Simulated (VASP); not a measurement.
Cu, 36 atoms in the cell. The cell holds a slab with vacuum, 36 atoms: a = 7.127 Å, b = 7.559 Å, c = 24.346 Å, α = 90.00°, β = 90.00°, γ = 103.63°. 

* Program: VASP 6.6.1
* Task: single point
* Functional: PBE
* Dispersion: D3(BJ)
* Potentials or basis: VASP PAW PBE potentials, release 64 (Cu)
* Cutoff: 520 eV
* k mesh: 4 × 4 × 1
* Occupations: gaussian, width 0.1 eV
* Spin: no spin polarisation
* Dipole correction: yes
* Further INCAR settings: LREAL = Auto; ALGO = Normal; EDIFF = 1e-07; NBANDS = 222

Potentials or basis: VASP PAW PBE potentials, release 64 (Cu).

Command:

```sh
$ cat potpaw_PBE.64/Cu/POTCAR > POTCAR
$ mpirun -np 1 vasp_std > vasp.out
```

Hardware: 1 × NVIDIA H100 80GB with 1 thread of Intel Xeon 8481C (shared host).

Estimate the wall time of this run.

Wall time 5.6 min on 1 × NVIDIA H100 80GB with 1 thread of Intel Xeon 8481C, on a shared host, peak memory 2.8 GiB. Counts: scf iterations 39, k points 10.
